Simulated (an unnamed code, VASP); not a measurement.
**Two plane-wave programs on CsCdCl3**

```
Cs Cd Cl
1.0
     5.00993    0.00000    0.00000
     0.00000    5.00993    0.00000
     0.00000    0.00000    5.18427
Cs Cd Cl
1 1 3
Direct
  0.00000 0.00000 0.00000
  0.50000 0.50000 0.50000
  0.00000 0.50000 0.50000
  0.50000 0.00000 0.50000
  0.50000 0.50000 0.00000
```

Alike in both runs: task single point; functional LDA; k mesh 6 × 6 × 6; occupations gaussian, width 0.02 eV; no spin polarisation.

|  | VASP | unnamed code |
| --- | --- | --- |
| version | VASP 6.6.1 | unnamed code |
| potentials or method | VASP PAW LDA potentials, release 64 (Cs_sv, Cd, Cl) | scalar-relativistic, plane waves, PAW |
| plane-wave cutoff (eV) | 520 | 420 |
| valence electrons in the cell | 42 | 50 |

VASP gave:

```
gap on the k mesh at the Fermi level (eV)                     : 1.57
least direct gap on the mesh (eV)                             : 2.46
pressure (GPa)                                                : 1.6
traceless stress, the component that is largest in VASP (GPa) : -1.39
```

Q: Which values does the unnamed code return?

A: gap on the k mesh at the Fermi level (eV): 1.54; least direct gap on the mesh (eV): 2.44; pressure (GPa): 1.3; traceless stress, the component that is largest in VASP (GPa): -1.32.

LDA's correlation is that of Perdew and Zunger in VASP and of Perdew and Wang (1992) in the unnamed code. VASP's potentials hold 42 valence electrons a cell and the unnamed code's 50, so a difference there can come from the potentials and not from the codes.

Neither program's run includes spin-orbit coupling.

Run times:

|  | VASP | unnamed code |
| --- | --- | --- |
| wall time | not given | 24 s |
| run on | 1 core | 1 thread |
| processor | virtual AMD Turin | Arm Neoverse V1 |
| launch command | `mpirun -np 1 vasp_std > vasp.out` | `dft run input.yaml --threads 1 --pin off --max-ram 2560MiB --backend cpu --events-out ev --progress --plain --runs-dir out` |

Each time is that of a single run on a shared host, so it is rough. A time includes anything else that the run computed. The unnamed code was a development build. These times show the scale of the cost.
